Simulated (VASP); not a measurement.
# H4C7BrN in VASP: further runs, part 2 of 2

VASP 6.6.1. Earlier steps stand in the parts before.

### 3 Single point, PBE

Contents of INCAR:

```
ALGO = Normal
EDIFF = 1E-6
ENCUT = 520
GGA = PE
ISIF = 2
ISMEAR = -1
LASPH = True
LCHARG = False
LREAL = False
LWAVE = False
NBANDS = 34
NELM = 60
PREC = Accurate
SIGMA = 0.1
```

Contents of KPOINTS:

```
k-points
0
Gamma
  3 3 3
```

Contents of POSCAR:

```
H4C7BrN
1.0
    5.7155560000     -0.8767680000     -0.4830970000
   -0.0702920000      6.0523090000     -0.9329680000
   -1.1477310000      0.0285620000      5.4013050000
Br N C H
1 1 7 4
Direct
    0.7085356909      0.2300864858      0.5463171947
    0.8507167837      0.8421032065      0.7344876970
    0.1113444630      0.5905693398      0.5038909063
    0.8634509521      0.5645167239      0.0408765296
    0.8684597726      0.1399184606      0.0824865023
    0.5646429483      0.6004449732      0.2667653947
    0.3078992746      0.9739303437      0.9501381723
    0.2105124244      0.4309256153      0.9104606628
    0.0821249218      0.9942285345      0.4841816396
    0.5297074720      0.2966715596      0.0378338498
    0.5185413238      0.6672106581      1.0399260829
    0.3264231693      0.4711917282      0.4474984949
    0.2912478056      0.8125761341      0.1983021644
```

Potentials or basis: VASP PAW PBE potentials, release 64 (Br, N, C, H).

The run is started by

```sh
cat potpaw_PBE.64/Br/POTCAR potpaw_PBE.64/N/POTCAR potpaw_PBE.64/C/POTCAR potpaw_PBE.64/H/POTCAR > POTCAR
mpirun -np 1 vasp_std > vasp.out
```

OUTCAR:

```text
EDIFF = 1E-6
   ENCUT = 520
   GGA = PE
   ISIF = 2
   ISMEAR = -1
   LASPH = True
   LREAL = False
   NELM = 60
   PREC = Accurate

 ion  position               nearest neighbor table
   1  0.709  0.230  0.546-
   2  0.851  0.842  0.734-
   3  0.111  0.591  0.504-
   4  0.863  0.565  0.041-
   5  0.868  0.140  0.082-
   6  0.565  0.600  0.267-  11 1.34
   7  0.308  0.974  0.950-
   8  0.211  0.431  0.910-
   9  0.082  0.994  0.484-
  10  0.530  0.297  0.038-
  11  0.519  0.667  0.040-   6 1.34
  12  0.326  0.471  0.447-
  13  0.291  0.813  0.198-

  LATTYP: Found a triclinic cell.
 ALAT       =     6.7655929955
 B/A-ratio  =     1.6114402295
 C/A-ratio  =     1.1511900276
 COS(alpha) =     0.0053246559
 COS(beta)  =     0.2738875595
 COS(gamma) =     0.9093052129

  Lattice vectors:

 A1 = (  -4.5678250000,   0.8482060000,  -4.9182080000)
 A2 = (  -3.4200940000,   0.8196440000, -10.3195130000)
 A3 = (  -5.6452640000,  -5.1755410000,   1.4160650000)

Analysis of symmetry for initial positions (statically):
=====================================================================
 Subroutine PRICEL returns:
 Original cell was already a primitive cell.

 Routine SETGRP: Setting up the symmetry group for a
 triclinic supercell.

 Subroutine GETGRP returns: Found  1 space group operations
 (whereof  1 operations were pure point group operations)
 out of a pool of  2 trial point group operations.

[... 146 lines left out ...]
  volume/ion in A,a.u.               =      14.03        94.67
  Fermi-wavevector in a.u.,A,eV,Ry     =   1.019159  1.925930 14.132156  1.038684
  Thomas-Fermi vector in A             =   2.152657
   LORBIT       =      0    0 simple, 1 ext, 2 COOP (PROOUT), +10 PAW based schemes
   GGA     = PE    functional components
   LHFCALC =     F    Hartree Fock is set to
   AEXX    =    0.0000 exact exchange contribution
   IVDW    =     0    specifies the selected vdW correction
   LEPSILON=     F    determine dielectric tensor
   LRPA    =     F    only Hartree local field effects (RPA)
 non-spin polarized calculation
  energy-cutoff  :      520.00
  volume of cell :      182.37
 maximum number of plane-waves:      4928
 NGX is ok and might be reduce to    48

 number of electron      44.0000001 magnetization

 Free energy of the ion-electron system (eV)
  ---------------------------------------------------
  ext. energy  EPLUGINS =         0.00000000
  ---------------------------------------------------
  free energy    TOTEN  =       -40.58680060 eV

  energy without entropy =      -40.30860060  energy(sigma->0) =      -40.44770060

 E-fermi :  -0.2640     XC(G=0):  -8.7569

 val. band max:       -0.2850575311   @ k =   0.3333  -0.3333   0.3333
 cond. band min:      -0.2475946470   @ k =   0.0000   0.0000   0.3333
 fundamental gap:      0.0374628841
 Fermi energy:        -0.2640019526

 k-point     1 :       0.0000    0.0000    0.0000
  band No.  band energies     occupation
      1     -14.7012      2.00000
      2     -12.6613      2.00000
      3     -11.2127      2.00000
      4      -9.4730      2.00000
      5      -8.8829      2.00000
      6      -8.7486      2.00000
[... 507 lines left out ...]
     33       2.4072      0.00000
     34       2.5746      0.00000

------------------------ aborting loop because EDIFF is reached ----------------------------------------

  FORCE on cell =-STRESS in cart. coord.  units (eV):
  Direction    XX          YY          ZZ          XY          YZ          ZX
  --------------------------------------------------------------------------------------
  -------------------------------------------------------------------------------------
  Total      -21.2599931    -23.1703676    -27.8278964      2.2301058      2.9728026      2.0526102
  in kB     -186.7763052   -203.5595976   -244.4775804     19.5922415     26.1170872     18.0328819
  external PRESSURE =    -211.6044944 kB  Pullay stress =       0.0000000 kB

 VOLUME and BASIS-vectors are now :
 -----------------------------------------------------------------------------
  energy-cutoff  :      520.00
  volume of cell :      182.37
      direct lattice vectors                 reciprocal lattice vectors
     5.715556000 -0.876768000 -0.483097000     0.179399712  0.007953445  0.038078843
    -0.070292000  6.052309000 -0.932968000     0.025891919  0.166239507  0.004622739
    -1.147731000  0.028562000  5.401305000     0.020517966  0.029425930  0.189344731

 POSITION                                       TOTAL-FORCE (eV/Angst)
 -----------------------------------------------------------------------------------
      3.40648      0.78694      2.39387         0.482758     -0.160758      0.143974
      3.96013      4.37177      2.77056         1.638532      1.449863      0.721462
      0.01655      3.49108      2.11690         1.986995     -0.929975     -0.610595
      4.84851      2.66075     -0.72302         0.539008     -0.707702      0.772682
      4.85922      0.08775     -0.10455         0.352537     -0.529014     -0.653717
      2.87887      3.14664      0.60791        -0.486111     -0.565431     -3.353882
      0.60085      5.65171      4.07459        -1.488019     -0.395110      0.273417
      0.12794      2.44953      4.41394         0.042250      0.611342      0.485509
     -0.15621      5.95920      1.64796        -0.901269     -1.346396      1.457006
      2.96330      1.33220     -0.32833        -0.456641      0.294078      0.298983
      2.87103      3.58467     -0.65734        -0.199464     -0.636967      1.906592
      1.31896      2.57838      1.81977        -1.847883      1.929991      0.088761
      1.37993      4.66827      0.17228         0.337308      0.986080     -1.530192
 -----------------------------------------------------------------------------------
    total drift:                                0.000446      0.000091      0.000205

  FREE ENERGIE OF THE ION-ELECTRON SYSTEM (eV)
  ---------------------------------------------------
  free  energy   TOTEN  =       -40.5868005985 eV

  energy  without entropy=      -40.3086005993  energy(sigma->0) =      -40.44770060
```

It took 2.4 min on 1 thread of Intel Xeon (Emerald Rapids), shared host; peak memory 0.33 GiB.

What came out:

```yaml
Free_energy: -40.5868 eV
Pressure: -21.2 GPa
Largest_force: 3.436 eV/Å
Band_gap_on_the_k_mesh: zero (bands 22 and 23 overlap by 0.18 eV)
```

Forces in eV/Å, atoms in the order of the input:
```
Br   0.483 -0.161  0.144
N    1.639  1.450  0.721
C    1.987 -0.930 -0.611
C    0.539 -0.708  0.773
C    0.353 -0.529 -0.654
C   -0.486 -0.565 -3.354
C   -1.488 -0.395  0.273
C    0.042  0.611  0.486
C   -0.901 -1.346  1.457
H   -0.457  0.294  0.299
H   -0.199 -0.637  1.907
H   -1.848  1.930  0.089
H    0.337  0.986 -1.530
```

Caveat: the k points lie up to 0.40 Å⁻¹ apart.

### 4 Single point, PBE

Contents of INCAR:

```
SYSTEM = H4C7BrN
PREC = Accurate
ENCUT = 520
EDIFF = 1E-7
ISMEAR = -1
SIGMA = 0.1
LREAL = .FALSE.
LASPH = .TRUE.
NELM = 60
ALGO = Normal
ISIF = 2
LWAVE = .FALSE.
LCHARG = .FALSE.
GGA = PE
NBANDS = 34
```

Contents of KPOINTS:

```
regular mesh
0
G
  3 3 3
  0 0 0
```

Contents of POSCAR:

```
H4C7BrN
1.0
    5.7155560000     -0.8767680000     -0.4830970000
   -0.0702920000      6.0523090000     -0.9329680000
   -1.1477310000      0.0285620000      5.4013050000
Br N C H
1 1 7 4
Direct
    0.7078421469      0.2285065281      0.5454529408
    0.8649252425      0.8538238621      0.7445182471
    0.1236075887      0.5928988430      0.5027720344
    0.8644748789      0.5613657829      0.0500570755
    0.8734195723      0.1395331105      0.0771595572
    0.5560289909      0.5863488033      0.2469465449
    0.3059652633      0.9671615463      0.9474483804
    0.2118940798      0.4430302062      0.9168211015
    0.0697930701      0.9850832183      0.4916428424
    0.4977526345      0.3059125711      0.0519632652
    0.4964911366      0.6731252433      1.0911551358
    0.2791614280      0.6017205308      0.4952812420
    0.2887932912      0.8570128815      0.0852160296
```

Potentials or basis: VASP PAW PBE potentials, release 64 (Br, N, C, H).

The run is started by

```sh
cat potpaw_PBE.64/Br/POTCAR potpaw_PBE.64/N/POTCAR potpaw_PBE.64/C/POTCAR potpaw_PBE.64/H/POTCAR > POTCAR
mpirun -np 1 vasp_std > vasp.out
```

OUTCAR:

```text
SYSTEM = H4C7BrN
   PREC = Accurate
   ENCUT = 520
   EDIFF = 1E-7
   ISMEAR = -1
   LREAL = .FALSE.
   LASPH = .TRUE.
   NELM = 60
   ISIF = 2
   GGA = PE

 ion  position               nearest neighbor table
   1  0.708  0.229  0.545-
   2  0.865  0.854  0.745-
   3  0.124  0.593  0.503-  12 0.91
   4  0.864  0.561  0.050-
   5  0.873  0.140  0.077-
   6  0.556  0.586  0.247-  11 1.07
   7  0.306  0.967  0.947-  13 1.10
   8  0.212  0.443  0.917-
   9  0.070  0.985  0.492-
  10  0.498  0.306  0.052-
  11  0.496  0.673  0.091-   6 1.07
  12  0.279  0.602  0.495-   3 0.91
  13  0.289  0.857  0.085-   7 1.10

  LATTYP: Found a triclinic cell.
 ALAT       =     6.7655929955
 B/A-ratio  =     1.6114402295
 C/A-ratio  =     1.1511900276
 COS(alpha) =     0.0053246559
 COS(beta)  =     0.2738875595
 COS(gamma) =     0.9093052129

  Lattice vectors:

 A1 = (  -4.5678250000,   0.8482060000,  -4.9182080000)
 A2 = (  -3.4200940000,   0.8196440000, -10.3195130000)
 A3 = (  -5.6452640000,  -5.1755410000,   1.4160650000)

Analysis of symmetry for initial positions (statically):
=====================================================================
 Subroutine PRICEL returns:
 Original cell was already a primitive cell.

 Routine SETGRP: Setting up the symmetry group for a
 triclinic supercell.

 Subroutine GETGRP returns: Found  1 space group operations
 (whereof  1 operations were pure point group operations)
 out of a pool of  2 trial point group operations.

The static configuration has the point symmetry C_1 .

Analysis of symmetry for dynamics (positions and initial velocities):
=====================================================================
 Subroutine PRICEL returns:
 Original cell was already a primitive cell.

 Routine SETGRP: Setting up the symmetry group for a
 triclinic supercell.

 Subroutine GETGRP returns: Found  1 space group operations
 (whereof  1 operations were pure point group operations)
 out of a pool of  2 trial point group operations.

The dynamic configuration has the point symmetry C_1 .

 Subroutine INISYM returns: Found  1 space group operations
 (whereof  1 operations are pure point group operations),
 and found     1 'primitive' translations

----------------------------------------------------------------------------------------

                                     Primitive cell

  volume of cell :     182.3694

  direct lattice vectors                    reciprocal lattice vectors
     5.715556000 -0.876768000 -0.483097000     0.179399712  0.007953445  0.038078843
    -0.070292000  6.052309000 -0.932968000     0.025891919  0.166239507  0.004622739
    -1.147731000  0.028562000  5.401305000     0.020517966  0.029425930  0.189344731

  length of vectors
     5.802558507  6.124199089  5.521974098     0.183568822  0.168307263  0.192712998
[... 68 lines left out ...]
 -0.000000  0.333333  0.333333      2.000000
  0.333333  0.333333  0.333333      2.000000
 -0.333333  0.333333  0.333333      2.000000
  0.000000 -0.333333  0.333333      2.000000
  0.333333 -0.333333  0.333333      2.000000
 -0.333333 -0.333333  0.333333      2.000000
   k-points           NKPTS =     14   k-points in BZ     NKDIM =     14   number of bands    NBANDS=     34
   number of dos      NEDOS =    301   number of ions     NIONS =     13
   total plane-waves  NPLWV =  96768
   dimension x,y,z NGX =    48 NGY =   48 NGZ =   42
   dimension x,y,z NGXF=    96 NGYF=   96 NGZF=   84
   ions per type =               1   1   7   4
   NGX,Y,Z   is equivalent  to a cutoff of  13.75, 13.03, 12.64 a.u.
   NGXF,Y,Z  is equivalent  to a cutoff of  27.50, 26.06, 25.29 a.u.
 SYSTEM =  H4C7BrN
   PREC   = accura    normal or accurate (medium, high low for compatibility)
   ISTART =      0    job   : 0-new  1-cont  2-samecut
   ICHARG =      2    charge: 1-file 2-atom 10-const
   ISPIN  =      1    spin polarized calculation?
   LNONCOLLINEAR =      F non collinear calculations
   LSORBIT =      F    spin-orbit coupling
   LASPH  =      T    aspherical Exc in radial PAW
   ENCUT  =  520.0 eV  38.22 Ry    6.18 a.u.  10.79 11.39 10.27*2*pi/ulx,y,z
   NELM   =     60;   NELMIN=  2; NELMDL= -5     # of ELM steps
   EDIFF  = 0.1E-06   stopping-criterion for ELM
   LREAL  =      F    real-space projection
   EDIFFG = 0.1E-05   stopping-criterion for IOM
   NSW    =      0    number of steps for IOM
   IBRION =     -1    ionic relax: 0-MD 1-quasi-New 2-CG
   NFREE  =      0    steps in history (QN), initial steepest desc. (CG)
   ISIF   =      2    stress and relaxation
   ISYM   =      2    0-nonsym 1-usesym 2-fastsym
   POTIM  = 0.5000    time-step for ionic-motion
   TEBEG  =    0.0;   TEEND  =   0.0 temperature during run
   PSTRESS=    0.0 pullay stress
   NELECT =      44.0000    total number of electrons
   NUPDOWN=      -1.0000    fix difference up-down
   EMIN   =  10.00;   EMAX   =-10.00  energy-range for DOS
   EFERMI =   0.00;   METHOD = LEGACY
   ISMEAR =    -1;   SIGMA  =   0.10  broadening in eV -4-tet -1-fermi 0-gaus
   EFERMI_NEDOS =   21; number of points for ismear=-14 and -15
   IALGO  =     38    algorithm
   IMIX   =      4    mixing-type and parameters
     AMIX     =   0.40;   BMIX     =  1.00
     AMIX_MAG =   1.60;   BMIX_MAG =  1.00
  volume/ion in A,a.u.               =      14.03        94.67
  Fermi-wavevector in a.u.,A,eV,Ry     =   1.019159  1.925930 14.132156  1.038684
  Thomas-Fermi vector in A             =   2.152657
   LORBIT       =      0    0 simple, 1 ext, 2 COOP (PROOUT), +10 PAW based schemes
   GGA     = PE    functional components
   LHFCALC =     F    Hartree Fock is set to
   AEXX    =    0.0000 exact exchange contribution
   IVDW    =     0    specifies the selected vdW correction
   LEPSILON=     F    determine dielectric tensor
   LRPA    =     F    only Hartree local field effects (RPA)
 non-spin polarized calculation
  energy-cutoff  :      520.00
  volume of cell :      182.37
 maximum number of plane-waves:      4928
 NGX is ok and might be reduce to    48

 number of electron      43.9999999 magnetization

 Free energy of the ion-electron system (eV)
  ---------------------------------------------------
  ext. energy  EPLUGINS =         0.00000000
  ---------------------------------------------------
  free energy    TOTEN  =       -44.03034226 eV

  energy without entropy =      -43.74758416  energy(sigma->0) =      -43.88896321

 E-fermi :  -0.3913     XC(G=0):  -8.5313

 val. band max:       -0.3975431772   @ k =  -0.3333   0.0000   0.3333
 cond. band min:      -0.3897751971   @ k =   0.3333  -0.3333   0.3333
 fundamental gap:      0.0077679801
 Fermi energy:        -0.3912888639

 k-point     1 :       0.0000    0.0000    0.0000
  band No.  band energies     occupation
      1     -14.7119      2.00000
      2     -13.1127      2.00000
      3     -12.2779      2.00000
      4     -11.4688      2.00000
      5     -10.5682      2.00000
      6      -9.1844      2.00000
[... 507 lines left out ...]
     33       2.5870      0.00000
     34       2.6746      0.00000

------------------------ aborting loop because EDIFF is reached ----------------------------------------

  FORCE on cell =-STRESS in cart. coord.  units (eV):
  Direction    XX          YY          ZZ          XY          YZ          ZX
  --------------------------------------------------------------------------------------
  -------------------------------------------------------------------------------------
  Total       -5.9903667    -18.1627981    -22.2562639     -0.3025655     -1.7333390     -1.3489973
  in kB      -52.6274183   -159.5663887   -195.5288842     -2.6581410    -15.2279758    -11.8514019
  external PRESSURE =    -135.9075637 kB  Pullay stress =       0.0000000 kB

 VOLUME and BASIS-vectors are now :
 -----------------------------------------------------------------------------
  energy-cutoff  :      520.00
  volume of cell :      182.37
      direct lattice vectors                 reciprocal lattice vectors
     5.715556000 -0.876768000 -0.483097000     0.179399712  0.007953445  0.038078843
    -0.070292000  6.052309000 -0.932968000     0.025891919  0.166239507  0.004622739
    -1.147731000  0.028562000  5.401305000     0.020517966  0.029425930  0.189344731

 POSITION                                       TOTAL-FORCE (eV/Angst)
 -----------------------------------------------------------------------------------
      3.40362      0.77796      2.39101         0.145647     -0.447802      0.328071
      4.02901      4.43053      2.80694         2.140185      2.164933      0.406490
      0.08776      3.49439      2.10276       -11.417466      2.298383      1.374574
      4.84404      2.64104     -0.67099         0.315981     -0.789373      1.723174
      4.89371      0.08092     -0.13536         0.504593     -0.667388     -1.144089
      2.85337      3.06831      0.51817         0.457802     -3.618751     -1.047886
      0.59336      5.61236      4.06732        -1.133224      1.131984     -2.240335
      0.12769      2.52176      4.43633         0.204550      0.397699      0.529091
     -0.23461      5.91488      1.70275        -1.259825     -2.003788      2.429668
      2.76379      1.41655     -0.24520        -0.751312      1.370413      0.453269
      2.68579      3.64126     -0.37550        -0.054692      1.390597     -1.685718
      0.98482      3.41118      1.97892        11.322807     -1.101550     -1.543247
      1.49257      4.93614     -0.47880        -0.475044     -0.125357      0.416937
 -----------------------------------------------------------------------------------
    total drift:                                0.000342     -0.000050      0.000245

  FREE ENERGIE OF THE ION-ELECTRON SYSTEM (eV)
  ---------------------------------------------------
  free  energy   TOTEN  =       -44.0303422554 eV

  energy  without entropy=      -43.7475841618  energy(sigma->0) =      -43.88896321
```

Run time: 2.4 min. Hardware: 1 thread of Intel Xeon (Emerald Rapids), shared host; peak memory 0.34 GiB.

Results:

| Item | Value |
| --- | --- |
| Free energy | -44.0303 eV |
| Pressure | -13.6 GPa |
| Largest force | 11.727 eV/Å |
| Band gap on the k mesh | zero (bands 22 and 23 overlap by 0.07 eV) |

Forces in eV/Å, atoms in the order of the input:
```
Br    0.146  -0.448   0.328
N     2.140   2.165   0.406
C   -11.417   2.298   1.375
C     0.316  -0.789   1.723
C     0.505  -0.667  -1.144
C     0.458  -3.619  -1.048
C    -1.133   1.132  -2.240
C     0.205   0.398   0.529
C    -1.260  -2.004   2.430
H    -0.751   1.370   0.453
H    -0.055   1.391  -1.686
H    11.323  -1.102  -1.543
H    -0.475  -0.125   0.417
```

Caveat: the k points lie up to 0.40 Å⁻¹ apart.

### 5 Overview

```tsv
cell	gap on the mesh (eV)	pressure (GPa)	largest force (eV/Å)
as given, atomic positions A	none	-21.8	1.87
as given, atomic positions B	none	-21.2	3.44
as given, atomic positions C	none	-13.6	11.73
```

Alike in all rows: task single point; level PBE; potentials or basis VASP PAW PBE potentials, release 64 (Br, N, C, H); no spin polarisation; k mesh 3 × 3 × 3; cutoff (eV) 520; smearing fermi-dirac 0.1 eV.

Caveats: all runs use coarse meshes.

Absolute energies hang on the potentials; compare differences alone.

The gap in the log of VASP goes by the Fermi energy; the results here count the filled bands.